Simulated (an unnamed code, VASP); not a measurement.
**Two plane-wave programs on Sr**

```
Sr
1.0
     0.00000    3.01914    3.01914
     3.01914    0.00000    3.01914
     3.01914    3.01914    0.00000
Sr
1
Direct
  0.00000 0.00000 0.00000
```

Alike in both runs: task relaxation of cell and atoms; functional PBE; k mesh 12 × 12 × 12; occupations fermi-dirac, width 0.05 eV; no spin polarisation.

|  | VASP | unnamed code |
| --- | --- | --- |
| version | VASP 6.6.1 | unnamed code |
| potentials or method | VASP PAW PBE potentials, release 64 (Sr_sv) | PAW with the unnamed code's default frozen-core files, scalar-relativistic |
| plane-wave cutoff (eV) | 600 | 420 |
| valence electrons in the cell | 10 | 10 |

The unnamed code gave:

| Property | Result |
| --- | --- |
| relaxed volume (Å³/atom) | 54.96 |
| relaxed length of the cell vector where the two differ most in proportion (Å) | 4.268 |

Question: Estimate VASP's values.

Answer: Relaxed volume (Å³/atom): 54.91; relaxed length of the cell vector where the two differ most in proportion (Å): 4.266.

How long it took:

|  | VASP | unnamed code |
| --- | --- | --- |
| wall time | not given | 8 s |
| run on | 1 core | 1 thread |
| processor | Intel Xeon 8259CL | Arm Neoverse N1 |
| launch command | `mpirun -np 1 vasp_std > vasp.out` | `dft run input.yaml --threads 1 --pin off --max-ram 3072MiB --backend cpu --events-out ev --progress --plain --runs-dir out` |

Each time is that of a single run on a host shared with other jobs, which can slow it. The unnamed code's time covers its whole relaxation, of 3 steps. The unnamed code was a development build. These times show the scale of the cost.
